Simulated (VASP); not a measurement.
A run of VASP 6.6.1:

File INCAR:

```
SYSTEM = Te
ALGO     = Normal         ! electronic algorithm
EDIFF    = 1E-6           ! SCF threshold, eV
ENCUT    = 500            ! plane-wave cutoff, eV
GGA      = RP             ! functional
GGA_COMPAT= .FALSE.      
ISIF     = 2              ! what is computed and relaxed
ISMEAR   = -1             ! smearing method
LASPH    = .TRUE.         ! aspherical terms in the spheres
LCHARG   = .TRUE.         ! write CHGCAR
LELF     = .TRUE.         ! ELF
LREAL    = .FALSE.        ! projectors in reciprocal space
LVHAR    = .TRUE.       
LWAVE    = .FALSE.        ! write WAVECAR
NBANDS   = 16             ! bands
NELM     = 120            ! most SCF steps
PREC     = Accurate       ! precision mode
SIGMA    = 0.05           ! smearing width, eV
```

KPOINTS

```
k-points
0
G
  5 5 5
  0 0 0
```

POSCAR

```
Te
1.0
    6.8012769917      0.0000000000      0.0000000000
   -3.4006384959      5.8900786530      0.0000000000
    0.0000000000      0.0000000000      6.0026247178
Te
3
Direct
    0.1748769752      1.0000000000      0.3333333333
    1.0000000000      0.1748769752      0.6666666667
    0.8251230248      0.8251230248      0.0000000000
```

Potentials or basis: VASP PAW PBE potentials, release 64 (Te).

The run is started by

```console
$ cat potpaw_PBE.64/Te/POTCAR > POTCAR
$ mpirun -np 1 vasp_std > vasp.out
```

Hardware: 1 thread of Intel Xeon 8259CL (shared host).

Task: Estimate the wall time of this run.

Result: It took 120 s on 1 thread of Intel Xeon 8259CL (shared host), peak memory 0.34 GiB. Counts: scf iterations 12, k points 19.
